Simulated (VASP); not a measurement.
Wanted: the native input for a VASP 6.6.1 run.

- Task: relaxation of cell and atoms
- Functional: PBE
- Potentials or basis: VASP PAW PBE potentials, release 64 (Ge_d, Hg)
- Cutoff: 600 eV
- k mesh: 8 × 8 × 8
- Occupations: gaussian, width 0.1 eV
- Spin: no spin polarisation
- Dipole correction: no
- Further INCAR settings: ALGO = Normal; EDIFF = 1e-06; IBRION = 2; EDIFFG = -0.01; NSW = 100; ISIF = 3

The structure of Hg2Ge3 lies in POSCAR:

```
Hg2Ge3
1.0
    5.2558746567      0.0000000000      0.0000000000
    0.0000000000      5.2558746567      0.0000000000
    0.0000000000      0.0000000000      5.2558746567
Ge Hg
3 2
Direct
    0.5000000000      0.0000000000      0.0000000000
    0.0000000000      0.5000000000      0.0000000000
    0.0000000000      0.0000000000      0.5000000000
    0.0000000000      0.0000000000      0.0000000000
    0.5000000000      0.5000000000      0.5000000000
```

The cell was generated, and may not be a known phase.

One way to write it, as run:

INCAR

```
  ALGO = Normal
  EDIFF = 1E-6
  EDIFFG = -0.01
  ENCUT = 600
  GGA = PE
  IBRION = 2
  ISIF = 3
  ISMEAR = 0
  LASPH = True
  LCHARG = False
  LREAL = False
  LWAVE = False
  NELM = 60
  NSW = 100
  PREC = Accurate
  SIGMA = 0.1
```

KPOINTS

```
k-points
0
Gamma
  8 8 8
```

Potentials or basis: VASP PAW PBE potentials, release 64 (Ge_d, Hg).

Run with:

```console
$ cat potpaw_PBE.64/Ge_d/POTCAR potpaw_PBE.64/Hg/POTCAR > POTCAR
$ mpirun -np 1 vasp_std > vasp.out
```

It gave:

```yaml
Relaxed_volume: 29.32 Å³/atom
Relaxed_cell: a = 5.273 Å, b = 5.273 Å, c = 5.273 Å, α = 90.00°, β = 90.00°, γ = 90.00°
Space_group_after_relaxing_to_0.1_Å: Pm-3m (No. 221)
Energy_gained_by_relaxing: 0.2 meV/atom
Ionic_steps: 3
Pressure_after_relaxing: 0.0 GPa
Band_gap_on_the_k_mesh: zero (bands 33 and 34 overlap by 0.39 eV)
```

Caveat: spin-orbit coupling is left out, which moves the levels of the heavy elements.

It took 2.8 min on 1 thread of AMD EPYC 9R45 96-Core Processor (Zen 5) (shared host), peak memory 0.37 GiB.
